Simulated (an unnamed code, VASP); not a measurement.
## Two plane-wave programs on P

```
P
1.0
     1.71258    0.98876    2.97004
    -1.71258    0.98876    2.97004
     0.00000   -1.97752    2.97004
P
2
Cartesian
  0.0000 0.0000 2.0785
  0.0000 0.0000 6.8316
```

Alike in both runs: functional PBEsol; k mesh 8 × 8 × 8; occupations fermi-dirac, width 0.05 eV; no spin polarisation.

The unnamed code relaxed the structure, and its values are those at the end. VASP's run is a single point on that final structure, the one shown.

```csv
,VASP,unnamed code
version,VASP 6.6.1,unnamed code
potentials or method,"VASP PAW PBE potentials, release 64 (P), cutoff 500 eV","plane waves, PAW"
valence electrons in the cell,10,10
```

|  | VASP | unnamed code | unnamed code less VASP |
| --- | --- | --- | --- |
| pressure (GPa) | 0.1 | 0.0 | -0.06 |
| rms of the force components (eV/Å) | 0.017 | 0.001 | -0.0165 |

VASP's potentials were made for PBE, not for PBEsol.
